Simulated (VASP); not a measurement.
# NaB4 (P-62m) in VASP: single point with PBE

Aim: the single point of NaB4 with PBE.

Program: VASP 6.6.1. These are calculated values, not measurements. Logs are shortened: lines on timing, memory, paths and dates and some standing lists are left out, and cuts for length are marked.

### 1 The cell of the first run

Symmetry: P-62m, No. 189, hexagonal system. The conventional cell has a = 5.144 Å, b = 5.144 Å, c = 4.778 Å, α = 90.00°, β = 90.00°, γ = 120.00°. Within 3.2 Å of Na (site symmetry -6) lie 11 B at 2.39 to 2.97 Å and 3 Na at 2.97 Å. B (site symmetry 3m) has 5 B at 1.59 to 1.92 Å within 2.1 Å. B (site symmetry m2m) has 4 B at 1.70 to 1.92 Å within 2.3 Å. B (site symmetry -62m) has 2 B at 1.59 Å within 2.1 Å. B (site symmetry -6) has 3 B at 1.70 Å and 2 Na at 2.39 Å within 2.4 Å.

The cell was generated, and may not be a known phase.

### 2 Single point, PBE

File INCAR:

```
  PREC = Accurate
  ENCUT = 500
  EDIFF = 1E-6
  ISMEAR = 0
  SIGMA = 0.2
  LREAL = False
  LASPH = True
  NELM = 120
  ALGO = Normal
  ISIF = 2
  LWAVE = False
  LCHARG = True
  GGA = PE
  LELF = True
  LVHAR = True
  NBANDS = 30
  GGA_COMPAT = False
```

File KPOINTS:

```
Automatic mesh
0
Gamma
  4 4 4
```

File POSCAR:

```
NaB4
1.0
    5.1440608699      0.0000000030      0.0000000000
   -2.5720304375      4.4548873904      0.0000000000
    0.0000000000      0.0000000000      4.7775753864
Na B
2 8
Direct
    0.3333333333      0.6666666667      0.5000000000
    0.6666666667      0.3333333333      0.5000000000
    0.0000000000      0.0000000000      0.8332860423
    0.0000000000      0.0000000000      0.1667139577
    0.6598404686      0.0000000000      0.0000000000
    0.0000000000      0.6598404686      0.0000000000
    0.3401595314      0.3401595314      0.0000000000
    0.0000000000      0.0000000000      0.5000000000
    0.3333333333      0.6666666667      0.0000000000
    0.6666666667      0.3333333333      0.0000000000
```

Potentials or basis: VASP PAW PBE potentials, release 64 (Na_pv, B).

Command:

```
cat potpaw_PBE.64/Na_pv/POTCAR potpaw_PBE.64/B/POTCAR > POTCAR
mpirun -np 1 vasp_std > vasp.out
```

OUTCAR:

```text
PREC = Accurate
   ENCUT = 500
   EDIFF = 1E-6
   ISMEAR = 0
   LREAL = False
   LASPH = True
   NELM = 120
   ISIF = 2
   GGA = PE

 ion  position               nearest neighbor table
   1  0.333  0.667  0.500-   9 2.39   9 2.39
   2  0.667  0.333  0.500-  10 2.39  10 2.39
   3  0.000  0.000  0.833-   8 1.59   4 1.59   6 1.92   7 1.92   5 1.92
   4  0.000  0.000  0.167-   8 1.59   3 1.59   6 1.92   7 1.92   5 1.92
   5  0.660  0.000  0.000-  10 1.70   9 1.70   3 1.92   4 1.92
   6  0.000  0.660  0.000-   9 1.70  10 1.70   3 1.92   4 1.92
   7  0.340  0.340  0.000-   9 1.70  10 1.70   3 1.92   4 1.92
   8  0.000  0.000  0.500-   3 1.59   4 1.59
   9  0.333  0.667  0.000-   6 1.70   5 1.70   7 1.70   1 2.39   1 2.39
  10  0.667  0.333  0.000-   5 1.70   6 1.70   7 1.70   2 2.39   2 2.39

  LATTYP: Found a hexagonal cell.
 ALAT       =     5.1440608699
 C/A-ratio  =     0.9287556091

  Lattice vectors:

 A1 = (   5.1440608699,   0.0000000030,   0.0000000000)
 A2 = (  -2.5720304375,   4.4548873904,   0.0000000000)
 A3 = (   0.0000000000,   0.0000000000,   4.7775753864)

Analysis of symmetry for initial positions (statically):
=====================================================================
 Subroutine PRICEL returns:
 Original cell was already a primitive cell.

 Routine SETGRP: Setting up the symmetry group for a
 hexagonal supercell.

 Subroutine GETGRP returns: Found 12 space group operations
 (whereof 12 operations were pure point group operations)
 out of a pool of 24 trial point group operations.

The static configuration has the point symmetry D_3h.

Analysis of symmetry for dynamics (positions and initial velocities):
=====================================================================
 Subroutine PRICEL returns:
 Original cell was already a primitive cell.

 Routine SETGRP: Setting up the symmetry group for a
 hexagonal supercell.

 Subroutine GETGRP returns: Found 12 space group operations
 (whereof 12 operations were pure point group operations)
 out of a pool of 24 trial point group operations.

The dynamic configuration has the point symmetry D_3h.

 Subroutine INISYM returns: Found 12 space group operations
 (whereof 12 operations are pure point group operations),
 and found     1 'primitive' translations

----------------------------------------------------------------------------------------

                                     Primitive cell

  volume of cell :     109.4839

  direct lattice vectors                    reciprocal lattice vectors
     5.144060870  0.000000003  0.000000000     0.194398944  0.112236283  0.000000000
    -2.572030438  4.454887390  0.000000000    -0.000000000  0.224472565  0.000000000
     0.000000000  0.000000000  4.777575386     0.000000000  0.000000000  0.209311192

  length of vectors
     5.144060870  5.144060870  4.777575386     0.224472565  0.224472565  0.209311192

  position of ions in fractional coordinates (direct lattice)
     0.333333333  0.666666667  0.500000000
     0.666666667  0.333333333  0.500000000
     0.000000000  0.000000000  0.833286042
     0.000000000  0.000000000  0.166713958
     0.659840469  0.000000000  0.000000000
     0.000000000  0.659840469  0.000000000
     0.340159531  0.340159531  0.000000000
     0.000000000  0.000000000  0.500000000
     0.333333333  0.666666667  0.000000000
     0.666666667  0.333333333  0.000000000

  ion indices of the primitive-cell ions
   primitive index   ion index
                 1           1
                 2           2
                 3           3
                 4           4
                 5           5
                 6           6
                 7           7
                 8           8
                 9           9
                10          10

----------------------------------------------------------------------------------------

 KPOINTS: Automatic mesh

Automatic generation of k-mesh.
 Grid dimensions read from file:
 generate k-points for:    4    4    4

 Generating k-lattice:

  Cartesian coordinates                     Fractional coordinates (reciprocal lattice)
     0.048599736  0.028059071  0.000000000     0.250000000  0.000000000  0.000000000
    -0.000000000  0.056118141  0.000000000     0.000000000  0.250000000  0.000000000
     0.000000000  0.000000000  0.052327798     0.000000000  0.000000000  0.250000000

  Length of vectors
     0.056118141  0.056118141  0.052327798

  Shift w.r.t. Gamma in fractional coordinates (k-lattice)
     0.000000000  0.000000000  0.000000000

 Subroutine IBZKPT returns following result:
 ===========================================

 Found     12 irreducible k-points:

 Following reciprocal coordinates:
            Coordinates               Weight
  0.000000  0.000000  0.000000      1.000000
  0.250000  0.000000  0.000000      6.000000
  0.500000  0.000000  0.000000      3.000000
  0.250000  0.250000  0.000000      6.000000
  0.000000  0.000000  0.250000      2.000000
  0.250000  0.000000  0.250000     12.000000
  0.500000  0.000000  0.250000      6.000000
  0.250000  0.250000  0.250000     12.000000
  0.000000  0.000000  0.500000      1.000000
  0.250000  0.000000  0.500000      6.000000
  0.500000  0.000000  0.500000      3.000000
  0.250000  0.250000  0.500000      6.000000
   k-points           NKPTS =     12   k-points in BZ     NKDIM =     12   number of bands    NBANDS=     30
   number of dos      NEDOS =    301   number of ions     NIONS =     10
   total plane-waves  NPLWV =  57600
   dimension x,y,z NGX =    40 NGY =   40 NGZ =   36
   dimension x,y,z NGXF=    80 NGYF=   80 NGZF=   72
   ions per type =               2   8
   NGX,Y,Z   is equivalent  to a cutoff of  12.93, 12.93, 12.53 a.u.
   NGXF,Y,Z  is equivalent  to a cutoff of  25.85, 25.85, 25.05 a.u.
 SYSTEM =  unknown system
   PREC   = accura    normal or accurate (medium, high low for compatibility)
   ISTART =      0    job   : 0-new  1-cont  2-samecut
   ICHARG =      2    charge: 1-file 2-atom 10-const
   ISPIN  =      1    spin polarized calculation?
   LNONCOLLINEAR =      F non collinear calculations
   LSORBIT =      F    spin-orbit coupling
   LASPH  =      T    aspherical Exc in radial PAW
   ENCUT  =  500.0 eV  36.75 Ry    6.06 a.u.   9.38  9.38  8.71*2*pi/ulx,y,z
   NELM   =    120;   NELMIN=  2; NELMDL= -5     # of ELM steps
   EDIFF  = 0.1E-05   stopping-criterion for ELM
   LREAL  =      F    real-space projection
   EDIFFG = 0.1E-04   stopping-criterion for IOM
   NSW    =      0    number of steps for IOM
   IBRION =     -1    ionic relax: 0-MD 1-quasi-New 2-CG
   NFREE  =      0    steps in history (QN), initial steepest desc. (CG)
   ISIF   =      2    stress and relaxation
   ISYM   =      2    0-nonsym 1-usesym 2-fastsym
   POTIM  = 0.5000    time-step for ionic-motion
   TEBEG  =    0.0;   TEEND  =   0.0 temperature during run
   PSTRESS=    0.0 pullay stress
   NELECT =      38.0000    total number of electrons
   NUPDOWN=      -1.0000    fix difference up-down
   EMIN   =  10.00;   EMAX   =-10.00  energy-range for DOS
   EFERMI =   0.00;   METHOD = LEGACY
   ISMEAR =     0;   SIGMA  =   0.20  broadening in eV -4-tet -1-fermi 0-gaus
   EFERMI_NEDOS =   21; number of points for ismear=-14 and -15
   IALGO  =     38    algorithm
   IMIX   =      4    mixing-type and parameters
     AMIX     =   0.40;   BMIX     =  1.00
     AMIX_MAG =   1.60;   BMIX_MAG =  1.00
  volume/ion in A,a.u.               =      10.95        73.88
  Fermi-wavevector in a.u.,A,eV,Ry     =   1.150498  2.174126 18.009295  1.323646
  Thomas-Fermi vector in A             =   2.287162
   LORBIT       =      0    0 simple, 1 ext, 2 COOP (PROOUT), +10 PAW based schemes
   GGA     = PE    functional components
   LHFCALC =     F    Hartree Fock is set to
   AEXX    =    0.0000 exact exchange contribution
   IVDW    =     0    specifies the selected vdW correction
   LEPSILON=     F    determine dielectric tensor
   LRPA    =     F    only Hartree local field effects (RPA)
 non-spin polarized calculation
 Gauss-broadening in eV      SIGMA  =   0.20
  energy-cutoff  :      500.00
  volume of cell :      109.48
 maximum number of plane-waves:      2801
 NGX is ok and might be reduce to    40

 number of electron      38.0000004 magnetization

 Free energy of the ion-electron system (eV)
  ---------------------------------------------------
  ext. energy  EPLUGINS =         0.00000000
  ---------------------------------------------------
  free energy    TOTEN  =       -51.80204441 eV

  energy without entropy =      -51.76552183  energy(sigma->0) =      -51.78378312

 E-fermi :   3.2487     XC(G=0):  -9.8947

 val. band max:        3.1403979070   @ k =   0.2500   0.0000   0.0000
 cond. band min:       3.4298006346   @ k =   0.2500   0.2500   0.5000
 fundamental gap:      0.2894027276
 Fermi energy:         3.2486890820

 k-point     1 :       0.0000    0.0000    0.0000
  band No.  band energies     occupation
      1     -21.0545      2.00000
      2     -21.0545      2.00000
      3     -20.9641      2.00000
      4     -20.9493      2.00000
      5     -20.9493      2.00000
      6     -20.9312      2.00000
[... 22 lines left out ...]
     29      10.6803      0.00000
     30      11.4476      0.00000

 k-point     2 :       0.2500    0.0000    0.0000
  band No.  band energies     occupation
      1     -21.0602      2.00000
      2     -21.0447      2.00000
      3     -20.9604      2.00000
      4     -20.9599      2.00000
      5     -20.9438      2.00000
      6     -20.9353      2.00000
[... 322 lines left out ...]
 k-point    12 :       0.2500    0.2500    0.5000
  band No.  band energies     occupation
      1     -21.0683      2.00000
      2     -21.0228      2.00000
      3     -20.9820      2.00000
      4     -20.9559      2.00000
      5     -20.9443      2.00000
      6     -20.9359      2.00000
[... 22 lines left out ...]
     29      10.9993      0.00000
     30      11.0901      0.00000

------------------------ aborting loop because EDIFF is reached ----------------------------------------

  FORCE on cell =-STRESS in cart. coord.  units (eV):
  Direction    XX          YY          ZZ          XY          YZ          ZX
  --------------------------------------------------------------------------------------
  -------------------------------------------------------------------------------------
  Total        0.1561222      0.1561222      0.0761302      0.0000000     -0.0000000      0.0000000
  in kB        2.2846780      2.2846780      1.1140821      0.0000000     -0.0000000      0.0000000
  external PRESSURE =       1.8944794 kB  Pullay stress =       0.0000000 kB

 VOLUME and BASIS-vectors are now :
 -----------------------------------------------------------------------------
  energy-cutoff  :      500.00
  volume of cell :      109.48
      direct lattice vectors                 reciprocal lattice vectors
     5.144060870  0.000000003  0.000000000     0.194398944  0.112236283  0.000000000
    -2.572030438  4.454887390  0.000000000    -0.000000000  0.224472565  0.000000000
     0.000000000  0.000000000  4.777575386     0.000000000  0.000000000  0.209311192

 POSITION                                       TOTAL-FORCE (eV/Angst)
 -----------------------------------------------------------------------------------
     -0.00000      2.96992      2.38879        -0.000000      0.000000     -0.000000
      2.57203      1.48496      2.38879        -0.000000     -0.000000     -0.000000
      0.00000      0.00000      3.98109        -0.000000     -0.000000      0.048015
      0.00000      0.00000      0.79649        -0.000000      0.000000     -0.048015
      3.39426      0.00000      0.00000         0.009855      0.000000     -0.000000
     -1.69713      2.93951      0.00000        -0.004927      0.008534     -0.000000
      0.87490      1.51537      0.00000        -0.004927     -0.008534     -0.000000
      0.00000      0.00000      2.38879        -0.000000     -0.000000     -0.000000
     -0.00000      2.96992      0.00000        -0.000000     -0.000000     -0.000000
      2.57203      1.48496      0.00000        -0.000000      0.000000     -0.000000
 -----------------------------------------------------------------------------------
    total drift:                               -0.000000     -0.000000      0.000000

  FREE ENERGIE OF THE ION-ELECTRON SYSTEM (eV)
  ---------------------------------------------------
  free  energy   TOTEN  =       -51.8020444104 eV

  energy  without entropy=      -51.7655218280  energy(sigma->0) =      -51.78378312
```

Run time: 75 s. Hardware: 1 thread of Intel Xeon 8259CL, shared host; peak memory 0.22 GiB.

Results:

- Free energy: -51.8020 eV
- Pressure: 0.2 GPa
- Largest force: 0.048 eV/Å
- Band gap on the k mesh: zero (bands 19 and 20 overlap by 2.14 eV)

Forces in eV/Å, atoms in the order of the input:
```
Na   0.000  0.000  0.000
Na   0.000  0.000  0.000
B    0.000  0.000  0.048
B    0.000  0.000 -0.048
B    0.010  0.000  0.000
B   -0.005  0.009  0.000
B   -0.005 -0.009  0.000
B    0.000  0.000  0.000
B    0.000  0.000  0.000
B    0.000  0.000  0.000
```

Stress tensor (GPa, compression positive):
```
0.23 0.00 0.00
0.00 0.23 0.00
0.00 0.00 0.11
```

The gap in the log of VASP goes by the Fermi energy; the results here count the filled bands.